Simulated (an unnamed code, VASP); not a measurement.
GaReSi in VASP and in the unnamed code

```
CELL_PARAMETERS angstrom
3.21031 0.00000 0.00000
0.00000 3.21031 0.00000
0.00000 0.00000 8.11543
ATOMIC_POSITIONS crystal
Ga 0.50000 0.00000 0.91366
Ga 0.00000 0.50000 0.08634
Si 0.00000 0.50000 0.41552
Si 0.50000 0.00000 0.58448
Re 0.00000 0.50000 0.72877
Re 0.50000 0.00000 0.27123
```

Alike in both runs: task relaxation of cell and atoms; functional LDA; k mesh 12 × 12 × 6; occupations gaussian, width 0.01 eV; no spin polarisation.

|  | VASP | unnamed code |
| --- | --- | --- |
| version | VASP 6.6.1 | unnamed code |
| potentials or method | VASP PAW LDA potentials, release 64 (Ga_d, Si, Re_sv_GW) | scalar-relativistic, plane waves, PAW |
| plane-wave cutoff (eV) | 500 | 450 |
| valence electrons in the cell | 64 | 64 |

```tsv
	VASP	unnamed code	unnamed code less VASP
gap on the k mesh at the Fermi level, each at its own relaxed structure (eV)	0.15	0.15	-0.001
relaxed volume (Å³/atom)	13.26	13.26	+0.001
relaxed length of the cell vector where the two differ most in proportion (Å)	7.967	7.965	-0.0016
```

LDA's correlation is that of Perdew and Zunger in VASP and of Perdew and Wang (1992) in the unnamed code.

Neither program's run includes spin-orbit coupling.

Cost of the runs:

|  | VASP | unnamed code |
| --- | --- | --- |
| wall time | not given | 98 s |
| run on | 1 core | 1 thread |
| processor | AMD EPYC 9R45 (Zen 5) | Intel Xeon Platinum 8488C (Sapphire Rapids) |
| launch command | `mpirun -np 1 vasp_std > vasp.out` | `dft run input.yaml --threads 1 --pin off --max-ram 2560MiB --backend cpu --events-out ev --progress --plain --runs-dir out` |

Each time is that of a single run on a host shared with other jobs, which can slow it. The unnamed code's time covers its whole relaxation, of 6 steps. The unnamed code was a development build.
